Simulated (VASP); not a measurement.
# LaSi3S3 (Pm-3m) in VASP: a series of runs, part 2 of 2

VASP 6.6.1.

### Step 3. Relaxation of cell and atoms, PBE

This run uses another cell than the first one, of 22.65 Å³/atom.

The input, INCAR:

```
PREC = Accurate ; ENCUT = 500
EDIFF = 1E-7 ; ISMEAR = 0
SIGMA = 0.2 ; LREAL = False
LASPH = True ; NELM = 200
ALGO = Normal ; ISIF = 3
LWAVE = False ; LCHARG = False
GGA = PE ; IBRION = 2
NSW = 36 ; EDIFFG = -0.08
GGA_COMPAT = False ; NELMIN = 4
LMAXMIX = 6
```

The input, KPOINTS:

```
Automatic mesh
0
Gamma
  3 3 3
```

The input, POSCAR:

```
LaSi3S3
1.0
    5.4120747600      0.0000000000      0.0000000000
    0.0000000000      5.4120747600      0.0000000000
    0.0000000000      0.0000000000      5.4120747600
La Si S
1 3 3
Direct
    0.5000000000      0.5000000000      0.5000000000
    0.5000000000      0.0000000000      0.0000000000
    0.0000000000      0.5000000000      0.0000000000
    0.0000000000      0.0000000000      0.5000000000
    0.0000000000      0.5000000000      0.5000000000
    0.5000000000      0.0000000000      0.5000000000
    0.5000000000      0.5000000000      0.0000000000
```

Potentials or basis: VASP PAW PBE potentials, release 64 (La, Si, S).

Command:

```console
> cat potpaw_PBE.64/La/POTCAR potpaw_PBE.64/Si/POTCAR potpaw_PBE.64/S/POTCAR > POTCAR
> mpirun -np 1 vasp_std > vasp.out
```

OUTCAR:

```text
PREC = Accurate
   ENCUT = 500
   EDIFF = 1E-7
   ISMEAR = 0
   LREAL = False
   LASPH = True
   NELM = 200
   ISIF = 3
   GGA = PE
   IBRION = 2
   NSW = 36
   EDIFFG = -0.08
   NELMIN = 4

 ion  position               nearest neighbor table
   1  0.500  0.500  0.500-   5 2.71   6 2.71   7 2.71   7 2.71   6 2.71   5 2.71
   2  0.500  0.000  0.000-   6 2.71   7 2.71   6 2.71   7 2.71
   3  0.000  0.500  0.000-   5 2.71   7 2.71   5 2.71   7 2.71
   4  0.000  0.000  0.500-   5 2.71   6 2.71   5 2.71   6 2.71
   5  0.000  0.500  0.500-   1 2.71   3 2.71   4 2.71   3 2.71   4 2.71   1 2.71
   6  0.500  0.000  0.500-   1 2.71   2 2.71   4 2.71   2 2.71   1 2.71   4 2.71
   7  0.500  0.500  0.000-   1 2.71   2 2.71   3 2.71   1 2.71   2 2.71   3 2.71

  LATTYP: Found a simple cubic cell.
 ALAT       =     5.4120747600

  Lattice vectors:

 A1 = (   5.4120747600,   0.0000000000,   0.0000000000)
 A2 = (   0.0000000000,   5.4120747600,   0.0000000000)
 A3 = (   0.0000000000,   0.0000000000,   5.4120747600)

Analysis of symmetry for initial positions (statically):
=====================================================================
 Subroutine PRICEL returns:
 Original cell was already a primitive cell.

 Routine SETGRP: Setting up the symmetry group for a
 simple cubic supercell.

 Subroutine GETGRP returns: Found 48 space group operations
 (whereof 48 operations were pure point group operations)
 out of a pool of 48 trial point group operations.

The static configuration has the point symmetry O_h .

Analysis of symmetry for dynamics (positions and initial velocities):
=====================================================================
 Subroutine PRICEL returns:
 Original cell was already a primitive cell.

 Routine SETGRP: Setting up the symmetry group for a
 simple cubic supercell.

 Subroutine GETGRP returns: Found 48 space group operations
 (whereof 48 operations were pure point group operations)
 out of a pool of 48 trial point group operations.

The dynamic configuration has the point symmetry O_h .

 Subroutine INISYM returns: Found 48 space group operations
 (whereof 48 operations are pure point group operations),
 and found     1 'primitive' translations

----------------------------------------------------------------------------------------

                                     Primitive cell

  volume of cell :     158.5227

  direct lattice vectors                    reciprocal lattice vectors
     5.412074760  0.000000000  0.000000000     0.184772023  0.000000000  0.000000000
     0.000000000  5.412074760  0.000000000     0.000000000  0.184772023  0.000000000
     0.000000000  0.000000000  5.412074760     0.000000000  0.000000000  0.184772023

  length of vectors
     5.412074760  5.412074760  5.412074760     0.184772023  0.184772023  0.184772023

  position of ions in fractional coordinates (direct lattice)
     0.500000000  0.500000000  0.500000000
     0.500000000  0.000000000  0.000000000
     0.000000000  0.500000000  0.000000000
     0.000000000  0.000000000  0.500000000
     0.000000000  0.500000000  0.500000000
     0.500000000  0.000000000  0.500000000
     0.500000000  0.500000000  0.000000000

  ion indices of the primitive-cell ions
   primitive index   ion index
                 1           1
                 2           2
                 3           3
                 4           4
                 5           5
                 6           6
                 7           7

----------------------------------------------------------------------------------------

 KPOINTS: Automatic mesh

Automatic generation of k-mesh.
 Grid dimensions read from file:
 generate k-points for:    3    3    3

 Generating k-lattice:

  Cartesian coordinates                     Fractional coordinates (reciprocal lattice)
     0.061590674  0.000000000  0.000000000     0.333333333  0.000000000  0.000000000
     0.000000000  0.061590674  0.000000000     0.000000000  0.333333333  0.000000000
     0.000000000  0.000000000  0.061590674     0.000000000  0.000000000  0.333333333

  Length of vectors
     0.061590674  0.061590674  0.061590674

  Shift w.r.t. Gamma in fractional coordinates (k-lattice)
     0.000000000  0.000000000  0.000000000

 Subroutine IBZKPT returns following result:
 ===========================================

 Found      4 irreducible k-points:

 Following reciprocal coordinates:
            Coordinates               Weight
  0.000000  0.000000  0.000000      1.000000
  0.333333  0.000000  0.000000      6.000000
  0.333333  0.333333  0.000000     12.000000
  0.333333  0.333333  0.333333      8.000000
   k-points           NKPTS =      4   k-points in BZ     NKDIM =      4   number of bands    NBANDS=     24
   number of dos      NEDOS =    301   number of ions     NIONS =      7
   total plane-waves  NPLWV =  64000
   dimension x,y,z NGX =    40 NGY =   40 NGZ =   40
   dimension x,y,z NGXF=    80 NGYF=   80 NGZF=   80
   ions per type =               1   3   3
   NGX,Y,Z   is equivalent  to a cutoff of  12.29, 12.29, 12.29 a.u.
   NGXF,Y,Z  is equivalent  to a cutoff of  24.57, 24.57, 24.57 a.u.
 SYSTEM =  unknown system
   PREC   = accura    normal or accurate (medium, high low for compatibility)
   ISTART =      0    job   : 0-new  1-cont  2-samecut
   ICHARG =      2    charge: 1-file 2-atom 10-const
   ISPIN  =      1    spin polarized calculation?
   LNONCOLLINEAR =      F non collinear calculations
   LSORBIT =      F    spin-orbit coupling
   LASPH  =      T    aspherical Exc in radial PAW
   ENCUT  =  500.0 eV  36.75 Ry    6.06 a.u.   9.87  9.87  9.87*2*pi/ulx,y,z
   NELM   =    200;   NELMIN=  4; NELMDL= -5     # of ELM steps
   EDIFF  = 0.1E-06   stopping-criterion for ELM
   LREAL  =      F    real-space projection
   EDIFFG = -.8E-01   stopping-criterion for IOM
   NSW    =     36    number of steps for IOM
   IBRION =      2    ionic relax: 0-MD 1-quasi-New 2-CG
   NFREE  =      1    steps in history (QN), initial steepest desc. (CG)
   ISIF   =      3    stress and relaxation
   ISYM   =      2    0-nonsym 1-usesym 2-fastsym
   POTIM  = 0.5000    time-step for ionic-motion
   TEBEG  =    0.0;   TEEND  =   0.0 temperature during run
   PSTRESS=    0.0 pullay stress
   NELECT =      41.0000    total number of electrons
   NUPDOWN=      -1.0000    fix difference up-down
   EMIN   =  10.00;   EMAX   =-10.00  energy-range for DOS
   EFERMI =   0.00;   METHOD = LEGACY
   ISMEAR =     0;   SIGMA  =   0.20  broadening in eV -4-tet -1-fermi 0-gaus
   EFERMI_NEDOS =   21; number of points for ismear=-14 and -15
   IALGO  =     38    algorithm
   IMIX   =      4    mixing-type and parameters
     AMIX     =   0.40;   BMIX     =  1.00
     AMIX_MAG =   1.60;   BMIX_MAG =  1.00
  volume/ion in A,a.u.               =      22.65       152.82
  Fermi-wavevector in a.u.,A,eV,Ry     =   1.043051  1.971081 14.802540  1.087956
  Thomas-Fermi vector in A             =   2.177744
   LORBIT       =      0    0 simple, 1 ext, 2 COOP (PROOUT), +10 PAW based schemes
   GGA     = PE    functional components
   LHFCALC =     F    Hartree Fock is set to
   AEXX    =    0.0000 exact exchange contribution
   IVDW    =     0    specifies the selected vdW correction
   LEPSILON=     F    determine dielectric tensor
   LRPA    =     F    only Hartree local field effects (RPA)
 conjugate gradient relaxation of ions
 non-spin polarized calculation
 Gauss-broadening in eV      SIGMA  =   0.20
  energy-cutoff  :      500.00
  volume of cell :      158.52
 maximum number of plane-waves:      4032
 NGX is ok and might be reduce to    40

--------------------------------------- Ionic step        1  -------------------------------------------

 number of electron      40.9999992 magnetization

 Free energy of the ion-electron system (eV)
  ---------------------------------------------------
  ext. energy  EPLUGINS =         0.00000000
  ---------------------------------------------------
  free energy    TOTEN  =       -34.42828753 eV

  energy without entropy =      -34.34276345  energy(sigma->0) =      -34.38552549

------------------------ aborting loop because EDIFF is reached ----------------------------------------

  FORCE on cell =-STRESS in cart. coord.  units (eV):
  Direction    XX          YY          ZZ          XY          YZ          ZX
  --------------------------------------------------------------------------------------
  -------------------------------------------------------------------------------------
  Total        2.4503486      2.4503486      2.4503486     -0.0000000     -0.0000000      0.0000000
  in kB       24.7654996     24.7654996     24.7654996     -0.0000000     -0.0000000      0.0000000
  external PRESSURE =      24.7654996 kB  Pullay stress =       0.0000000 kB
[... 67 lines left out ...]
  energy  without entropy=      -34.3823481136  energy(sigma->0) =      -34.42803292

--------------------------------------- Ionic step        3  -------------------------------------------

 number of electron      40.9999995 magnetization

 Free energy of the ion-electron system (eV)
  ---------------------------------------------------
  ext. energy  EPLUGINS =         0.00000000
  ---------------------------------------------------
  free energy    TOTEN  =       -34.47672027 eV

  energy without entropy =      -34.38627159  energy(sigma->0) =      -34.43149593

 E-fermi :   6.3478     XC(G=0):  -9.4232

 val. band max:        6.2912681753   @ k =   0.0000   0.0000   0.0000
 cond. band min:       6.4016788813   @ k =   0.3333   0.0000   0.0000
 fundamental gap:      0.1104107060
 Fermi energy:         6.3478214499

 k-point     1 :       0.0000    0.0000    0.0000
  band No.  band energies     occupation
      1     -26.5709      2.00000
      2     -10.6737      2.00000
      3     -10.6737      2.00000
      4     -10.6737      2.00000
      5      -8.3107      2.00000
      6      -7.6539      2.00000
[... 131 lines left out ...]
  FREE ENERGIE OF THE ION-ELECTRON SYSTEM (eV)
  ---------------------------------------------------
  free  energy   TOTEN  =       -34.4767202654 eV

  energy  without entropy=      -34.3862715865  energy(sigma->0) =      -34.43149593

 reached required accuracy - stopping structural energy minimisation
```

It took 71 s on 1 thread of Intel Xeon 8481C, shared host; peak memory 0.27 GiB.

Results:

```yaml
Free_energy: -34.4767 eV
Relaxed_volume: 23.57 Å³/atom
Relaxed_cell: a = 5.485 Å, b = 5.485 Å, c = 5.485 Å, α = 90.00°, β = 90.00°, γ = 90.00°
Space_group_after_relaxing_to_0.1_Å: Pm-3m (No. 221)
Energy_gained_by_relaxing: 6.9 meV/atom
Ionic_steps: 3
Pressure_after_relaxing: 0.0 GPa
Band_gap_on_the_k_mesh: zero (an odd number of electrons rules out a gap without spin polarisation)
```

The path:
| step | energy change (eV) | largest force (eV/Å) | pressure (GPa) | volume (Å³) |
| --- | --- | --- | --- | --- |
| 1 | 0.0000 | 0.0000 | 2.48 | 158.52 |
| 2 | -0.0454 | 0.0000 | -0.57 | 166.69 |
| 3 | -0.0484 | 0.0000 | 0.00 | 165.00 |

Final structure:
```cif
data_structure
_symmetry_space_group_name_H-M 'P 1'
_symmetry_Int_Tables_number 1
_cell_length_a 5.4848
_cell_length_b 5.4848
_cell_length_c 5.4848
_cell_angle_alpha 90.000
_cell_angle_beta 90.000
_cell_angle_gamma 90.000
_cell_volume 165.00
loop_
_atom_site_label
_atom_site_type_symbol
_atom_site_fract_x
_atom_site_fract_y
_atom_site_fract_z
_atom_site_occupancy
La1 La 0.50000 0.50000 0.50000 1
Si1 Si 0.50000 0.00000 0.00000 1
Si2 Si 0.00000 0.50000 0.00000 1
Si3 Si 0.00000 0.00000 0.50000 1
S1 S 0.00000 0.50000 0.50000 1
S2 S 0.50000 0.00000 0.50000 1
S3 S 0.50000 0.50000 0.00000 1
```

Caveat: the k points lie up to 0.38 Å⁻¹ apart in the final cell, too coarse for converged energies and pressures of a metal; spin-orbit coupling is left out, which moves the levels of the heavy elements; an odd number of electrons without spin polarisation forces a metal; a magnetic or distorted state may lie lower.

The gap in the log of VASP goes by the Fermi energy; the results here count the filled bands.